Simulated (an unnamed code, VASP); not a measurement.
## Ti11B24: VASP beside the unnamed code

The input INCAR:

```
PREC     = Accurate       # precision mode
ENCUT    = 420            # plane-wave cutoff, eV
EDIFF    = 1E-6           # SCF threshold, eV
ISMEAR   = 1              # smearing method
SIGMA    = 0.1            # smearing width, eV
LREAL    = Auto         
LASPH    = T              # aspherical terms in the spheres
NELM     = 120            # most SCF steps
ALGO     = Normal         # electronic algorithm
ISIF     = 2              # what is computed and relaxed
LWAVE    = F              # write WAVECAR
LCHARG   = F              # write CHGCAR
GGA      = PE             # functional
NBANDS   = 125            # bands
GGA_COMPAT= F
```

The input KPOINTS:

```
regular mesh
0
Gamma
  2 2 2
```

The input POSCAR:

```
Ti11B24
1.0
    6.0635047200      0.0000000600      0.0000000000
   -4.5476286100      7.8767236400      0.0000000000
    0.0000000000      0.0000000000      6.4483601600
Ti B
11 24
Direct
   -0.0010763600      0.0009628000      0.0026841900
    0.0150865500      0.0062499000      0.5027949900
   -0.0003351300      0.3314343100      0.0028062400
   -0.0166870800      0.3261135200      0.5029270800
   -0.0008744700      0.6661279900      0.0025135600
   -0.0007586200      0.6661606700      0.5027496500
    0.5113436300      0.0037052200      0.0025483000
    0.4983416200      0.0016233500      0.5029621500
    0.4871392400      0.3287287200      0.0026836900
    0.5002417300      0.3308067800      0.5030458500
    0.4991398500      0.6661262800      0.5027363900
    0.1621753100      0.2160751500      0.2535820100
    0.3356637800      0.1162009400      0.2521116200
    0.1622904100      0.2162223300      0.7514754700
    0.3353229500      0.1157772800      0.7529021900
    0.1626838200      0.5512402000      0.2512469800
    0.3442470200      0.4589659900      0.2483468300
    0.1627915600      0.5513331400      0.7539119900
    0.3438080300      0.4584164800      0.7563468200
    0.1584388800      0.8791943600      0.2531785500
    0.3346237500      0.7805469000      0.2478170600
    0.1587129100      0.8794123900      0.7522131000
    0.3345849800      0.7801921300      0.7580660900
    0.6628249100      0.2162037500      0.2520219800
    0.8362783700      0.1162309300      0.2535841400
    0.6631034300      0.2165535700      0.7528972000
    0.8362465700      0.1161737200      0.7515369900
    0.6638548400      0.5518286500      0.2477485700
    0.8400141900      0.4531849400      0.2531130500
    0.6639276200      0.5522044400      0.7578919200
    0.8397597500      0.4529735200      0.7521205400
    0.6543336600      0.8734960900      0.2485473900
    0.8358603300      0.7811851000      0.2513918300
    0.6547226800      0.8739693100      0.7564456300
    0.8356809900      0.7810120400      0.7540095800
```

Input for the unnamed code:

```yaml
crystal:
  lattice:
    - [6.06350472, 6.0e-08, 0.0]
    - [-4.54762861, 7.87672364, 0.0]
    - [0.0, 0.0, 6.44836016]
  atoms:
    - { symbol: Ti, position: [-0.00107636, 0.0009628, 0.00268419] }
    - { symbol: B, position: [0.16217531, 0.21607515, 0.25358201] }
    - { symbol: B, position: [0.33566378, 0.11620094, 0.25211162] }
    - { symbol: Ti, position: [0.01508655, 0.0062499, 0.50279499] }
    - { symbol: B, position: [0.16229041, 0.21622233, 0.75147547] }
    - { symbol: B, position: [0.33532295, 0.11577728, 0.75290219] }
    - { symbol: Ti, position: [-0.00033513, 0.33143431, 0.00280624] }
    - { symbol: B, position: [0.16268382, 0.5512402, 0.25124698] }
    - { symbol: B, position: [0.34424702, 0.45896599, 0.24834683] }
    - { symbol: Ti, position: [-0.01668708, 0.32611352, 0.50292708] }
    - { symbol: B, position: [0.16279156, 0.55133314, 0.75391199] }
    - { symbol: B, position: [0.34380803, 0.45841648, 0.75634682] }
    - { symbol: Ti, position: [-0.00087447, 0.66612799, 0.00251356] }
    - { symbol: B, position: [0.15843888, 0.87919436, 0.25317855] }
    - { symbol: B, position: [0.33462375, 0.7805469, 0.24781706] }
    - { symbol: Ti, position: [-0.00075862, 0.66616067, 0.50274965] }
    - { symbol: B, position: [0.15871291, 0.87941239, 0.7522131] }
    - { symbol: B, position: [0.33458498, 0.78019213, 0.75806609] }
    - { symbol: Ti, position: [0.51134363, 0.00370522, 0.0025483] }
    - { symbol: B, position: [0.66282491, 0.21620375, 0.25202198] }
    - { symbol: B, position: [0.83627837, 0.11623093, 0.25358414] }
    - { symbol: Ti, position: [0.49834162, 0.00162335, 0.50296215] }
    - { symbol: B, position: [0.66310343, 0.21655357, 0.7528972] }
    - { symbol: B, position: [0.83624657, 0.11617372, 0.75153699] }
    - { symbol: Ti, position: [0.48713924, 0.32872872, 0.00268369] }
    - { symbol: B, position: [0.66385484, 0.55182865, 0.24774857] }
    - { symbol: B, position: [0.84001419, 0.45318494, 0.25311305] }
    - { symbol: Ti, position: [0.50024173, 0.33080678, 0.50304585] }
    - { symbol: B, position: [0.66392762, 0.55220444, 0.75789192] }
    - { symbol: B, position: [0.83975975, 0.45297352, 0.75212054] }
    - { symbol: Ti, position: [0.49913985, 0.66612628, 0.50273639] }
    - { symbol: B, position: [0.65433366, 0.87349609, 0.24854739] }
    - { symbol: B, position: [0.83586033, 0.7811851, 0.25139183] }
    - { symbol: B, position: [0.65472268, 0.87396931, 0.75644563] }
    - { symbol: B, position: [0.83568099, 0.78101204, 0.75400958] }
basis:
  ecutwfc: 420
  xc_grid: 2
hamiltonian:
  xc: pbe
  pseudopotentials: { kind: paw, paw: { folder: soft_1 } }
kpoints:
  mp_grid: { grid: [2, 2, 2] }
scf:
  occupations: { method: methfessel_paxton, width: 0.1 }
  max_iter: 160
output:
  forces: true
  eigenvalues: true
checkpoint:
  write: "../q0.end.mesh.run"
  compress: false
  write_wavefunctions: false
  write_every: 100000
```

Alike in both runs: task single point; functional PBE; k mesh 2 × 2 × 2; occupations methfessel-paxton of order 1, width 0.1 eV; no spin polarisation.

|  | VASP | unnamed code |
| --- | --- | --- |
| version | VASP 6.6.1 | unnamed code |
| potentials or method | VASP PAW PBE potentials, release 64 (Ti_sv, B) | plane-wave PAW DFT |
| plane-wave cutoff (eV) | 420 | 420 |
| valence electrons in the cell | 204 | 204 |

```tsv
	VASP	unnamed code	unnamed code less VASP
rms of the force components (eV/Å)	0.724	0.722	-0.0025
```

The k mesh is coarse, so the values compare programs but aren't converged.

How long it took:

- unnamed code: 1.7 s of wall time on 8 threads of an Intel Xeon 6975P-C (Granite Rapids), started by `dft run input.yaml --threads 8 --pin off --max-ram 18841MiB --backend cpu --events-out ev --progress --plain --runs-dir out`.

Each time is that of a single run on a host shared with other jobs, which can slow it. A time includes anything else that the run computed. The unnamed code was a development build. These times show the scale of the cost.
